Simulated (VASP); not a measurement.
Runs of VASP 6.6.1 on SrCl2. The structure is cubic, space group Fm-3m (No. 225). The conventional cell has a = 6.995 Å, b = 6.995 Å, c = 6.995 Å, α = 90.00°, β = 90.00°, γ = 90.00°. Sr (site symmetry m-3m) has 8 Cl at 3.03 Å within 4.0 Å. Cl (site symmetry -43m) has 4 Sr at 3.03 Å and 6 Cl at 3.50 Å within 4.0 Å. 

```csv
level,potentials or basis,k mesh,cutoff (eV),gap on the mesh (eV),pressure (GPa)
r2SCAN,"VASP PAW PBE potentials, release 64 (Sr_sv, Cl)",4 × 4 × 4,550,5.94,(c)
LDA,"VASP PAW LDA potentials, release 64 (Sr_sv, Cl)",4 × 4 × 4,500,(a),-3.0
r2SCAN,"VASP PAW PBE potentials, release 64 (Sr_sv, Cl)",2 × 2 × 2,550,5.93,0.3
PBEsol,"VASP PAW PBE potentials, release 64 (Sr_sv, Cl)",2 × 2 × 2,500,5.09,(b)
PBE,"VASP PAW PBE potentials, release 64 (Sr_sv, Cl)",6 × 6 × 6,500,5.31,0.8
PBE,"VASP PAW PBE potentials, release 64 (Sr_sv, Cl)",4 × 4 × 4,500,5.31,0.8
```

Alike in all rows: task single point; no spin polarisation; cell as given; smearing gaussian 0.01 eV.

Fill in the values left out.

(a) 4.86; (b) -1.0; (c) 0.0.

Caveats: some runs use coarse meshes; the PAW data sets were made with another functional, which shifts forces and pressure a little (some runs).

A k mesh can miss the band edges, and the runs leave out spin-orbit coupling on Sr.

Wall time of the runs with 3 atoms in the input: PBEsol single point, 12 s; LDA single point, 20 s; PBE single point (2 runs), 39 to 45 s each; r2SCAN single point (2 runs), 1.7 to 2.3 min each. They ran on one MPI rank of Intel Xeon 8259CL. Launch command: `mpirun -np 1 vasp_std > vasp.out`. The times give a sense of scale, and aren't a controlled comparison. The hosts were shared with other jobs.
